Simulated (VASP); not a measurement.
## GaP: single point with PBE

Crystal: GaP.

```
Ga P
1.0
     0.00000    2.72541    2.72541
     2.72541    0.00000    2.72541
     2.72541    2.72541    0.00000
Ga P
1 1
Direct
  0.00000 0.00000 0.00000
  0.25000 0.25000 0.25000
```

```yaml
Program: VASP 6.6.1
Task: single point
Functional: PBE
Potentials_or_basis: VASP PAW PBE potentials, release 64 (Ga_d, P)
Cutoff: 500 eV
k_mesh: 4 × 4 × 4
Occupations: gaussian, width 0.01 eV
Spin: no spin polarisation
Dipole_correction: no
Further_INCAR_settings: ALGO = Normal; EDIFF = 1e-06; NBANDS = 16
```

```
Pressure               : 2.8 GPa
Band gap on the k mesh : 1.63 eV, indirect (least direct gap 1.82 eV)
```

Levels at points of the mesh, in eV from the valence-band top:
```csv
k point,band 6,band 7,band 8,band 9,band 10,band 11,band 12,band 13
"(0.00, 0.00, 0.00)",-12.50,0.00,0.00,0.00,1.82,3.86,3.86,3.86
"(0.50, 0.00, 0.00)",-10.43,-6.65,-1.12,-1.12,1.65,4.69,4.69,8.27
"(0.50, 0.50, 0.00)",-9.52,-6.78,-2.69,-2.69,1.63,1.80,10.58,10.58
```

It took 11 s on 1 thread of Intel Xeon 8259CL (shared host), peak memory 0.15 GiB.

Caveat: the k points lie up to 0.50 Å⁻¹ apart. A k mesh can miss the band edges.
